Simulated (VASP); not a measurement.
# LiMo3O4 (P-43m) in VASP: further runs

LiMo3O4 is run at these levels: PBE; tasks: single point, relaxation of cell and atoms.

Program: VASP 6.6.1. These are calculated values, not measurements. Logs are shortened: lines on timing, memory, paths and dates and some standing lists are left out, and cuts for length are marked.

### 1 The cell of the first run

The structure is cubic, space group P-43m (No. 215). Conventional cell: a = 4.632 Å, b = 4.632 Å, c = 4.632 Å, α = 90.00°, β = 90.00°, γ = 90.00°. Within 2.5 Å of Li (site symmetry -43m) lie 4 O at 1.89 Å and 6 Mo at 2.32 Å. Within 2.6 Å of Mo (site symmetry -42m) lie 4 O at 1.97 Å and 2 Li at 2.32 Å. O (site symmetry 3m) has 1 Li at 1.89 Å and 3 Mo at 1.97 Å within 2.5 Å.

### 2 Single point, PBE, collinear spin

INCAR reads:

```
SYSTEM = LiMo3O4
PREC = Accurate
ENCUT = 520
EDIFF = 1E-7
ISMEAR = 0
SIGMA = 0.1
LREAL = .False.
LASPH = .True.
NELM = 150
ALGO = Normal
ISIF = 2
LWAVE = .False.
LCHARG = .True.
ISPIN = 2
MAGMOM = 0 1 1 1 0 0 0 0
LORBIT = 11
LMAXMIX = 4
GGA = PE
LELF = .True.
LVHAR = .True.
NBANDS = 48
```

KPOINTS reads:

```
Automatic mesh
0
Gamma
  4 4 4
  0 0 0
```

POSCAR reads:

```
LiMo3O4
1.0
    4.6322679107      0.0000000000      0.0000000000
    0.0000000000      4.6322679107      0.0000000000
    0.0000000000      0.0000000000      4.6322679107
Li Mo O
1 3 4
Direct
    0.0000000000      0.0000000000      0.0000000000
    0.5000000000      0.0000000000      0.0000000000
    0.0000000000      0.5000000000      0.0000000000
    0.0000000000      0.0000000000      0.5000000000
    0.2350000000      0.2350000000      0.2350000000
    0.2350000000      0.7650000000      0.7650000000
    0.7650000000      0.7650000000      0.2350000000
    0.7650000000      0.2350000000      0.7650000000
```

Potentials or basis: VASP PAW PBE potentials, release 64 (Li_sv, Mo_sv, O).

Launch:

```
> cat potpaw_PBE.64/Li_sv/POTCAR potpaw_PBE.64/Mo_sv/POTCAR potpaw_PBE.64/O/POTCAR > POTCAR
> mpirun -np 1 vasp_std > vasp.out
```

OUTCAR:

```text
SYSTEM = LiMo3O4
   PREC = Accurate
   ENCUT = 520
   EDIFF = 1E-7
   ISMEAR = 0
   LREAL = .False.
   LASPH = .True.
   NELM = 150
   ISIF = 2
   ISPIN = 2
   LORBIT = 11
   GGA = PE

 ion  position               nearest neighbor table
   1  0.000  0.000  0.000-   5 1.89   6 1.89   7 1.89   8 1.89   3 2.32   4 2.32   2 2.32   4 2.32
                             3 2.32   2 2.32
   2  0.500  0.000  0.000-   5 1.97   6 1.97   7 1.97   8 1.97   1 2.32   1 2.32   4 3.28   4 3.28
                             3 3.28   3 3.28   3 3.28   4 3.28   4 3.28   3 3.28
   3  0.000  0.500  0.000-   5 1.97   6 1.97   7 1.97   8 1.97   1 2.32   1 2.32   4 3.28   4 3.28
                             2 3.28   2 3.28   4 3.28   4 3.28   2 3.28   2 3.28
   4  0.000  0.000  0.500-   5 1.97   6 1.97   7 1.97   8 1.97   1 2.32   1 2.32   3 3.28   2 3.28
                             2 3.28   3 3.28   3 3.28   3 3.28   2 3.28   2 3.28
   5  0.235  0.235  0.235-   1 1.89   2 1.97   3 1.97   4 1.97
   6  0.235  0.765  0.765-   1 1.89   2 1.97   3 1.97   4 1.97
   7  0.765  0.765  0.235-   1 1.89   2 1.97   3 1.97   4 1.97
   8  0.765  0.235  0.765-   1 1.89   2 1.97   3 1.97   4 1.97

  LATTYP: Found a simple cubic cell.
 ALAT       =     4.6322679107

  Lattice vectors:

 A1 = (   4.6322679107,   0.0000000000,   0.0000000000)
 A2 = (   0.0000000000,   4.6322679107,   0.0000000000)
 A3 = (   0.0000000000,   0.0000000000,   4.6322679107)

Analysis of symmetry for initial positions (statically):
=====================================================================
 Subroutine PRICEL returns:
 Original cell was already a primitive cell.

 Routine SETGRP: Setting up the symmetry group for a
 simple cubic supercell.

 Subroutine GETGRP returns: Found 24 space group operations
 (whereof 24 operations were pure point group operations)
 out of a pool of 48 trial point group operations.

The static configuration has the point symmetry T_d .

Analysis of symmetry for dynamics (positions and initial velocities):
=====================================================================
 Subroutine PRICEL returns:
 Original cell was already a primitive cell.

 Routine SETGRP: Setting up the symmetry group for a
 simple cubic supercell.

 Subroutine GETGRP returns: Found 24 space group operations
 (whereof 24 operations were pure point group operations)
 out of a pool of 48 trial point group operations.

The dynamic configuration has the point symmetry T_d .

Analysis of structural, dynamic, and magnetic symmetry:
=====================================================================
 Subroutine PRICEL returns:
 Original cell was already a primitive cell.

[... 149 lines left out ...]
  free energy    TOTEN  =       -58.58139056 eV

  energy without entropy =      -58.54929106  energy(sigma->0) =      -58.56534081

 E-fermi :   7.8560     XC(G=0): -11.0910

 val. band max:        7.8449723198   @ k =   0.2500   0.0000   0.0000
 cond. band min:       7.8912897927   @ k =   0.5000   0.5000   0.0000
 fundamental gap:      0.0463174729
 Fermi energy:         7.8559955846

 spin component 1

 k-point     1 :       0.0000    0.0000    0.0000
  band No.  band energies     occupation
      1     -53.8623      1.00000
      2     -53.8106      1.00000
      3     -53.8106      1.00000
      4     -39.1339      1.00000
      5     -28.4005      1.00000
      6     -28.4005      1.00000
[... 479 lines left out ...]
     45      13.2167      0.00000
     46      13.2167      0.00000
 Fermi energy:         7.8559955846

 spin component 2

 k-point     1 :       0.0000    0.0000    0.0000
  band No.  band energies     occupation
      1     -53.6517      1.00000
      2     -53.5997      1.00000
      3     -53.5997      1.00000
      4     -39.1327      1.00000
      5     -28.1831      1.00000
      6     -28.1831      1.00000
[... 479 lines left out ...]
     45      13.3847      0.00000
     46      13.3847      0.00000
 [bands above 46 left out]

------------------------ aborting loop because EDIFF is reached ----------------------------------------

  FORCE on cell =-STRESS in cart. coord.  units (eV):
  Direction    XX          YY          ZZ          XY          YZ          ZX
  --------------------------------------------------------------------------------------
  -------------------------------------------------------------------------------------
  Total       12.2145386     12.2145386     12.2145386     -0.0000000      0.0000000     -0.0000000
  in kB      196.8822855    196.8822855    196.8822855     -0.0000000      0.0000000     -0.0000000
  external PRESSURE =     196.8822855 kB  Pullay stress =       0.0000000 kB

 VOLUME and BASIS-vectors are now :
 -----------------------------------------------------------------------------
  energy-cutoff  :      520.00
  volume of cell :       99.40
      direct lattice vectors                 reciprocal lattice vectors
     4.632267911  0.000000000  0.000000000     0.215876978  0.000000000  0.000000000
     0.000000000  4.632267911  0.000000000     0.000000000  0.215876978  0.000000000
     0.000000000  0.000000000  4.632267911     0.000000000  0.000000000  0.215876978

 POSITION                                       TOTAL-FORCE (eV/Angst)
 -----------------------------------------------------------------------------------
      0.00000      0.00000      0.00000         0.000000      0.000000      0.000000
      2.31613      0.00000      0.00000         0.000000      0.000000     -0.000000
      0.00000      2.31613      0.00000         0.000000      0.000000      0.000000
      0.00000      0.00000      2.31613         0.000000      0.000000      0.000000
      1.08858      1.08858      1.08858         0.799817      0.799817      0.799817
      1.08858      3.54368      3.54368         0.799817     -0.799817     -0.799817
      3.54368      3.54368      1.08858        -0.799817     -0.799817      0.799817
      3.54368      1.08858      3.54368        -0.799817      0.799817     -0.799817
 -----------------------------------------------------------------------------------
    total drift:                                0.000000      0.000000     -0.000000

  FREE ENERGIE OF THE ION-ELECTRON SYSTEM (eV)
  ---------------------------------------------------
  free  energy   TOTEN  =       -58.5813905583 eV

  energy  without entropy=      -58.5492910586  energy(sigma->0) =      -58.56534081

 total charge

# of ion       s       p       d       tot
------------------------------------------
    1        2.063   0.216   0.000   2.279
    2        2.258   6.203   4.143  12.604
    3        2.258   6.203   4.143  12.604
    4        2.258   6.203   4.143  12.604
    5        1.571   3.472   0.000   5.043
    6        1.571   3.472   0.000   5.043
    7        1.571   3.472   0.000   5.043
    8        1.571   3.472   0.000   5.043
--------------------------------------------------
tot         15.122  32.713  12.428  60.263

 magnetization (x)

# of ion       s       p       d       tot
------------------------------------------
    1       -0.000   0.001   0.000   0.001
    2        0.003   0.003   0.316   0.322
    3        0.003   0.003   0.316   0.322
    4        0.003   0.003   0.316   0.322
    5       -0.000   0.006   0.000   0.005
    6       -0.000   0.006   0.000   0.005
    7       -0.000   0.006   0.000   0.005
    8       -0.000   0.006   0.000   0.005
--------------------------------------------------
tot          0.007   0.033   0.948   0.989
```

OSZICAR:

```text
N       E                     dE             d eps       ncg     rms          rms(c)
DAV:   1     0.748827986811E+03    0.74883E+03   -0.40969E+04  1920   0.147E+03
DAV:   2    -0.299831253166E+02   -0.77881E+03   -0.75559E+03  2200   0.445E+02
DAV:   3    -0.655940797735E+02   -0.35611E+02   -0.34791E+02  2400   0.960E+01
DAV:   4    -0.675492783322E+02   -0.19552E+01   -0.19443E+01  3336   0.151E+01
DAV:   5    -0.675639838114E+02   -0.14705E-01   -0.14699E-01  2184   0.152E+00    0.568E+01
DAV:   6    -0.599075623756E+02    0.76564E+01   -0.49027E+01  2104   0.373E+01    0.201E+01
DAV:   7    -0.588150149703E+02    0.10925E+01   -0.93852E+00  2128   0.174E+01    0.199E+01
DAV:   8    -0.585755373939E+02    0.23948E+00   -0.82510E-01  2304   0.513E+00    0.340E+00
DAV:   9    -0.585808396444E+02   -0.53023E-02   -0.61734E-02  2168   0.117E+00    0.865E-01
DAV:  10    -0.585805320149E+02    0.30763E-03   -0.52226E-03  2512   0.343E-01    0.232E-01
DAV:  11    -0.585811931585E+02   -0.66114E-03   -0.12765E-03  2352   0.174E-01    0.646E-02
DAV:  12    -0.585813451825E+02   -0.15202E-03   -0.22988E-04  2256   0.718E-02    0.367E-02
DAV:  13    -0.585813804650E+02   -0.35282E-04   -0.33225E-05  2432   0.285E-02    0.174E-02
DAV:  14    -0.585813894263E+02   -0.89612E-05   -0.11623E-05  2264   0.162E-02    0.599E-03
DAV:  15    -0.585813901522E+02   -0.72595E-06   -0.89329E-07  2400   0.444E-03    0.328E-03
DAV:  16    -0.585813904299E+02   -0.27770E-06   -0.23438E-07  1768   0.253E-03    0.146E-03
DAV:  17    -0.585813905609E+02   -0.13103E-06   -0.11629E-07  1600   0.152E-03    0.436E-04
DAV:  18    -0.585813905583E+02    0.26148E-08   -0.12440E-08  1232   0.598E-04
   1 F= -.58581391E+02 E0= -.58565341E+02  d E =-.320995E-01  mag=     1.0862
```

Wall time 70 s (1 thread of Intel Xeon 6975P-C (Granite Rapids), shared host); peak memory 0.27 GiB.

Results:

- Free energy: -58.5814 eV
- Largest force: 1.385 eV/Å
- Net moment: 1.09 μB per cell
- Site moments: Li +0.00; Mo +0.32; O +0.01 μB
- Valence electrons inside the program's atomic spheres: Li 2.28; Mo 12.60; O 5.04

Forces in eV/Å, atoms in the order of the input:
```
Li   0.000  0.000  0.000
Mo   0.000  0.000  0.000
Mo   0.000  0.000  0.000
Mo   0.000  0.000  0.000
O    0.800  0.800  0.800
O    0.800 -0.800 -0.800
O   -0.800 -0.800  0.800
O   -0.800  0.800 -0.800
```

Caveat: the cutoff is under 1.25 times the usual one of these potentials, so pressure, stress and relaxed cells hold a basis-set (Pulay) error; a moment this small can come from the mesh or the smearing; forces of over 1 eV/Å act on the atoms, so gaps and moduli don't describe the material at rest.

### 3 Relaxation of cell and atoms, PBE

This run uses another cell than the first one, of 11.57 Å³/atom.

INCAR reads:

```
SYSTEM = LiMo3O4
  PREC = Accurate
  ENCUT = 600
  EDIFF = 1E-6
  ISMEAR = 0
  SIGMA = 0.1
  LREAL = .False.
  LASPH = .True.
  NELM = 100
  ALGO = Normal
  ISIF = 3
  LWAVE = .False.
  LCHARG = .False.
  GGA = PE
  IBRION = 2
  NSW = 100
  EDIFFG = -0.01
```

KPOINTS reads:

```
regular mesh
0
Gamma
  8 8 8
  0 0 0
```

POSCAR reads:

```
LiMo3O4
1.0
    4.5232487266      0.0000000000      0.0000000000
    0.0000000000      4.5232487266      0.0000000000
    0.0000000000      0.0000000000      4.5232487266
Li Mo O
1 3 4
Direct
    0.0000000000      0.0000000000      0.0000000000
    0.5000000000      0.0000000000      0.0000000000
    0.0000000000      0.5000000000      0.0000000000
    0.0000000000      0.0000000000      0.5000000000
    0.2839029676      0.2839029676      0.2839029676
    0.2839029676      0.7160970324      0.7160970324
    0.7160970324      0.7160970324      0.2839029676
    0.7160970324      0.2839029676      0.7160970324
```

Potentials or basis: VASP PAW PBE potentials, release 64 (Li_sv, Mo_sv, O).

Launch:

```
> cat potpaw_PBE.64/Li_sv/POTCAR potpaw_PBE.64/Mo_sv/POTCAR potpaw_PBE.64/O/POTCAR > POTCAR
> mpirun -np 1 vasp_std > vasp.out
```

OUTCAR:

```text
SYSTEM = LiMo3O4
   PREC = Accurate
   ENCUT = 600
   EDIFF = 1E-6
   ISMEAR = 0
   LREAL = .False.
   LASPH = .True.
   NELM = 100
   ISIF = 3
   GGA = PE
   IBRION = 2
   NSW = 100
   EDIFFG = -0.01

 ion  position               nearest neighbor table
   1  0.000  0.000  0.000-   5 2.22   6 2.22   7 2.22   8 2.22   3 2.26   4 2.26   2 2.26   4 2.26
                             3 2.26   2 2.26
   2  0.500  0.000  0.000-   5 2.06   6 2.06   7 2.06   8 2.06   1 2.26   1 2.26   4 3.20   4 3.20
                             3 3.20   3 3.20   3 3.20   4 3.20   4 3.20   3 3.20
   3  0.000  0.500  0.000-   5 2.06   6 2.06   7 2.06   8 2.06   1 2.26   1 2.26   4 3.20   4 3.20
                             2 3.20   2 3.20   4 3.20   4 3.20   2 3.20   2 3.20
   4  0.000  0.000  0.500-   5 2.06   6 2.06   7 2.06   8 2.06   1 2.26   1 2.26   3 3.20   2 3.20
                             2 3.20   3 3.20   3 3.20   3 3.20   2 3.20   2 3.20
   5  0.284  0.284  0.284-   2 2.06   3 2.06   4 2.06   1 2.22
   6  0.284  0.716  0.716-   2 2.06   3 2.06   4 2.06   1 2.22
   7  0.716  0.716  0.284-   2 2.06   3 2.06   4 2.06   1 2.22
   8  0.716  0.284  0.716-   2 2.06   3 2.06   4 2.06   1 2.22

  LATTYP: Found a simple cubic cell.
 ALAT       =     4.5232487266

  Lattice vectors:

 A1 = (   4.5232487266,   0.0000000000,   0.0000000000)
 A2 = (   0.0000000000,   4.5232487266,   0.0000000000)
 A3 = (   0.0000000000,   0.0000000000,   4.5232487266)

Analysis of symmetry for initial positions (statically):
=====================================================================
 Subroutine PRICEL returns:
 Original cell was already a primitive cell.

 Routine SETGRP: Setting up the symmetry group for a
 simple cubic supercell.

 Subroutine GETGRP returns: Found 24 space group operations
 (whereof 24 operations were pure point group operations)
 out of a pool of 48 trial point group operations.

The static configuration has the point symmetry T_d .

[... 150 lines left out ...]
   LHFCALC =     F    Hartree Fock is set to
   AEXX    =    0.0000 exact exchange contribution
   IVDW    =     0    specifies the selected vdW correction
   LEPSILON=     F    determine dielectric tensor
   LRPA    =     F    only Hartree local field effects (RPA)
 conjugate gradient relaxation of ions
 non-spin polarized calculation
 Gauss-broadening in eV      SIGMA  =   0.10
  energy-cutoff  :      600.00
  volume of cell :       92.54
 maximum number of plane-waves:      3136
   NGX = 19   NGY = 19   NGZ = 19

--------------------------------------- Ionic step        1  -------------------------------------------

 number of electron      69.0000036 magnetization

 Free energy of the ion-electron system (eV)
  ---------------------------------------------------
  ext. energy  EPLUGINS =         0.00000000
  ---------------------------------------------------
  free energy    TOTEN  =       -59.70843505 eV

  energy without entropy =      -59.68893129  energy(sigma->0) =      -59.69868317

------------------------ aborting loop because EDIFF is reached ----------------------------------------

  FORCE on cell =-STRESS in cart. coord.  units (eV):
  Direction    XX          YY          ZZ          XY          YZ          ZX
  --------------------------------------------------------------------------------------
  -------------------------------------------------------------------------------------
  Total        0.3137169      0.3137169      0.3137169     -0.0000000      0.0000000     -0.0000000
  in kB        5.4312161      5.4312161      5.4312161     -0.0000000      0.0000000     -0.0000000
  external PRESSURE =       5.4312161 kB  Pullay stress =       0.0000000 kB
[... 197 lines left out ...]
--------------------------------------- Ionic step        6  -------------------------------------------

 number of electron      69.0000032 magnetization

 Free energy of the ion-electron system (eV)
  ---------------------------------------------------
  ext. energy  EPLUGINS =         0.00000000
  ---------------------------------------------------
  free energy    TOTEN  =       -59.70894677 eV

  energy without entropy =      -59.68931462  energy(sigma->0) =      -59.69913069

 E-fermi :   8.0830     XC(G=0): -11.7437

 val. band max:        8.0551789522   @ k =   0.3750   0.2500   0.0000
 cond. band min:       8.0962276971   @ k =   0.5000   0.1250   0.0000
 fundamental gap:      0.0410487449
 Fermi energy:         8.0830123127

 k-point     1 :       0.0000    0.0000    0.0000
  band No.  band energies     occupation
      1     -53.6882      2.00000
      2     -53.6305      2.00000
      3     -53.6305      2.00000
      4     -37.7082      2.00000
      5     -28.0195      2.00000
      6     -28.0195      2.00000
[... 1045 lines left out ...]
     40       9.7999      0.00000
     41      10.5666      0.00000

 [... further k-points ...]

------------------------ aborting loop because EDIFF is reached ----------------------------------------

  FORCE on cell =-STRESS in cart. coord.  units (eV):
  Direction    XX          YY          ZZ          XY          YZ          ZX
  --------------------------------------------------------------------------------------
  -------------------------------------------------------------------------------------
  Total        0.0057708      0.0057708      0.0057708      0.0000000      0.0000000      0.0000000
  in kB        0.0995688      0.0995688      0.0995688      0.0000000      0.0000000      0.0000000
  external PRESSURE =       0.0995688 kB  Pullay stress =       0.0000000 kB
[... 23 lines left out ...]
  FREE ENERGIE OF THE ION-ELECTRON SYSTEM (eV)
  ---------------------------------------------------
  free  energy   TOTEN  =       -59.7089467718 eV

  energy  without entropy=      -59.6893146155  energy(sigma->0) =      -59.69913069

 reached required accuracy - stopping structural energy minimisation
```

CONTCAR:

```text
LiMo3O4
   1.00000000000000
     4.5283735361507418    0.0000000000000000    0.0000000000000000
     0.0000000000000000    4.5283735361507418    0.0000000000000000
    -0.0000000000000000   -0.0000000000000000    4.5283735361507418
  Li              Mo              O
     1     3     4
Direct
     0.0000000000000000    0.0000000000000000    0.0000000000000000
     0.5000000000000000    0.0000000000000000    0.0000000000000000
     0.0000000000000000    0.5000000000000000    0.0000000000000000
     0.0000000000000000    0.0000000000000000    0.5000000000000000
     0.2836951400099371    0.2836951400099371    0.2836951400099371
     0.2836951400099371    0.7163048599900630    0.7163048599900630
     0.7163048599900630    0.7163048599900630    0.2836951400099371
     0.7163048599900630    0.2836951400099371    0.7163048599900630

  0.00000000E+00  0.00000000E+00  0.00000000E+00
  0.00000000E+00  0.00000000E+00  0.00000000E+00
  0.00000000E+00  0.00000000E+00  0.00000000E+00
  0.00000000E+00  0.00000000E+00  0.00000000E+00
  0.00000000E+00  0.00000000E+00  0.00000000E+00
  0.00000000E+00  0.00000000E+00  0.00000000E+00
  0.00000000E+00  0.00000000E+00  0.00000000E+00
  0.00000000E+00  0.00000000E+00  0.00000000E+00
```

It took 3.7 min on 1 thread of Intel Xeon 6975P-C (Granite Rapids), shared host; peak memory 0.28 GiB.

What came out:

* Free energy: -59.7089 eV
* Relaxed volume: 11.61 Å³/atom
* Relaxed cell: a = 4.528 Å, b = 4.528 Å, c = 4.528 Å, α = 90.00°, β = 90.00°, γ = 90.00°
* Space group after relaxing (to 0.1 Å): P-43m (No. 215)
* Energy gained by relaxing: 0.1 meV/atom
* Ionic steps: 6
* Pressure after relaxing: 0.0 GPa
* Band gap on the k mesh: zero (an odd number of electrons rules out a gap without spin polarisation)

Step by step:
| step | energy change (eV) | largest force (eV/Å) | pressure (GPa) | volume (Å³) |
| --- | --- | --- | --- | --- |
| 1 | 0.0000 | 0.0128 | 0.54 | 92.54 |
| 2 | 0.0002 | 0.0672 | -0.60 | 93.07 |
| 3 | -0.0004 | 0.0233 | 0.01 | 92.78 |
| 4 | -0.0004 | 0.0226 | 0.02 | 92.78 |
| 5 | -0.0005 | 0.0110 | 0.02 | 92.82 |
| 6 | -0.0005 | 0.0007 | 0.01 | 92.86 |

Final structure:
```
CELL_PARAMETERS angstrom
4.52837 0.00000 0.00000
0.00000 4.52837 0.00000
0.00000 0.00000 4.52837
ATOMIC_POSITIONS crystal
Li 0.00000 0.00000 0.00000
Mo 0.50000 0.00000 0.00000
Mo 0.00000 0.50000 0.00000
Mo 0.00000 0.00000 0.50000
O 0.28370 0.28370 0.28370
O 0.28370 0.71630 0.71630
O 0.71630 0.71630 0.28370
O 0.71630 0.28370 0.71630
```

Caveat: the cutoff is under 1.25 times the usual one of these potentials, so pressure, stress and relaxed cells hold a basis-set (Pulay) error; an odd number of electrons without spin polarisation forces a metal; a magnetic or distorted state may lie lower.

The gap in the log of VASP goes by the Fermi energy; the results here count the filled bands.